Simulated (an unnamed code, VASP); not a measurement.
## MgO2 in VASP and in the unnamed code

Contents of POSCAR:

```
MgO2
1.0
    1.5806896008      0.9126115665      3.5987982411
   -1.5806896008      0.9126115665      3.5987982411
    0.0000000000     -1.8252231330      3.5987982411
Mg O
1 2
Direct
    0.0000000000      0.0000000000      0.0000000000
    0.4287860000      0.4287860000      0.4287860000
    0.5712140000      0.5712140000      0.5712140000
```

INCAR.step1

```
ALGO     = Normal         # electronic algorithm
EDIFF    = 1E-5           # SCF threshold, eV
ENCUT    = 920            # plane-wave cutoff, eV
GGA      = PE             # functional
GGA_COMPAT= False        
ISMEAR   = 0              # smearing method
LASPH    = True           # aspherical terms in the spheres
LCHARG   = False          # write CHGCAR
LREAL    = False          # projectors in reciprocal space
LWAVE    = True           # write WAVECAR
NBANDS   = 18             # bands
NELM     = 120            # most SCF steps
PREC     = Accurate       # precision mode
SIGMA    = 0.05           # smearing width, eV
```

Contents of INCAR.step2:

```
ALGO     = Normal         # electronic algorithm
EDIFF    = 1E-6           # SCF threshold, eV
ENCUT    = 920            # plane-wave cutoff, eV
GGA_COMPAT= False        
ISIF     = 2              # what is computed and relaxed
ISMEAR   = 0              # smearing method
ISTART   = 1            
LASPH    = True           # aspherical terms in the spheres
LCHARG   = False          # write CHGCAR
LMIXTAU  = True         
LREAL    = False          # projectors in reciprocal space
LWAVE    = False          # write WAVECAR
METAGGA  = R2SCAN         # meta-GGA
NBANDS   = 18             # bands
NELM     = 120            # most SCF steps
PREC     = Accurate       # precision mode
SIGMA    = 0.05           # smearing width, eV
```

File KPOINTS:

```
k-points
0
Gamma
  12 12 12
```

Input for the unnamed code:

```yaml
crystal:
  lattice:
    - [1.5806896008, 0.9126115665, 3.5987982411]
    - [-1.5806896008, 0.9126115665, 3.5987982411]
    - [0.0, -1.825223133, 3.5987982411]
  atoms:
    - { symbol: Mg, position: [0.0, 0.0, 0.0] }
    - { symbol: O, position: [0.428786, 0.428786, 0.428786] }
    - { symbol: O, position: [0.571214, 0.571214, 0.571214] }
basis:
  ecutwfc: 500
kpoints:
  mp_grid: { grid: [12, 12, 12] }
hamiltonian:
  xc: r2scan
scf:
  occupations: { method: gaussian, width: 0.05 }
output:
  forces: true
  stress: true
  eigenvalues: true
```

Change from the starting cell: strain -0.015 along x and y, +0.030 along z, atoms carried along.

Alike in both runs: task single point; functional r2SCAN; k mesh 12 × 12 × 12; occupations gaussian, width 0.05 eV; no spin polarisation.

```csv
,VASP,unnamed code
version,VASP 6.6.1,unnamed code
potentials or method,"VASP PAW PBE potentials, release 64 (Mg_sv, O)","scalar-relativistic, plane waves, PAW"
plane-wave cutoff (eV),920,500
valence electrons in the cell,22,22
```

The unnamed code gave:

| Item | Value |
| --- | --- |
| gap on the k mesh at the Fermi level (eV) | 2.29 |
| least direct gap on the mesh (eV) | 2.29 |
| pressure (GPa) | -7.4 |
| traceless stress, the component that is largest in VASP (GPa) | -12.87 |
| rms of the force components (eV/Å) | 0.485 |

What did VASP give for the same quantities?

gap on the k mesh at the Fermi level (eV): 2.27; least direct gap on the mesh (eV): 2.27; pressure (GPa): -6.8; traceless stress, the component that is largest in VASP (GPa): -12.15; rms of the force components (eV/Å): 0.425.

VASP's potentials were made for PBE, not for r2SCAN. Atom by atom the forces differ by 0.060 eV/Å (rms over components). With one functional, cell and mesh, what is left measures potentials, basis and numerics.

How long it took:

- unnamed code: 6.4 s of wall time on 1 thread of an Intel Xeon 6975P-C (Granite Rapids), started by `dft run input.yaml --threads 1 --pin off --max-ram 2560MiB --backend cpu --events-out ev --progress --plain --runs-dir out`.

Each run was timed once on a shared host, so it is rough. A run may also have computed things that aren't shown. The unnamed code was a development build.
